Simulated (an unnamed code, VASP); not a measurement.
Two plane-wave programs on B4Pb

```
B Pb
1.0
     3.42961    0.00000    0.00000
     0.00000    3.69048    0.00000
     0.00000    0.00000    5.39298
B Pb
4 1
Cartesian
  0.9371 1.8452 2.0935
  2.4925 1.8452 2.0935
  0.9371 1.8452 3.2995
  2.4925 1.8452 3.2995
  1.7148 1.8452 0.0000
```

Alike in both runs: task single point; functional PBE; k mesh 6 × 6 × 4; occupations gaussian, width 0.1 eV; no spin polarisation.

```csv
,VASP,unnamed code
version,VASP 6.6.1,unnamed code
potentials or method,"VASP PAW PBE potentials, release 64 (B, Pb_d)","scalar-relativistic, plane waves, PAW"
plane-wave cutoff (eV),520,420
valence electrons in the cell,26,26
```

The unnamed code gave:

- gap on the k mesh at the Fermi level (eV): none
- rms of the force components (eV/Å): 11.470

Question: What did VASP give for the same quantities?

Answer: gap on the k mesh at the Fermi level (eV): none; rms of the force components (eV/Å): 11.637.

Atom by atom the forces differ by 0.169 eV/Å (rms over components). A gap of «none» marks a metal or a gap that the smearing closes.

Neither program's run includes spin-orbit coupling.

Time and hardware:

|  | VASP | unnamed code |
| --- | --- | --- |
| wall time | not given | 1.3 s |
| run on | 1 core | 1 thread |
| processor | virtual AMD Turin | AMD EPYC 9R45 (Zen 5) |
| launch command | `mpirun -np 1 vasp_std > vasp.out` | `dft run input.yaml --threads 1 --pin off --max-ram 2560MiB --backend cpu --events-out ev --progress --plain --runs-dir out` |

Each time is that of a single run on a shared host, so it is rough. A time includes anything else that the run computed. The unnamed code was a development build.
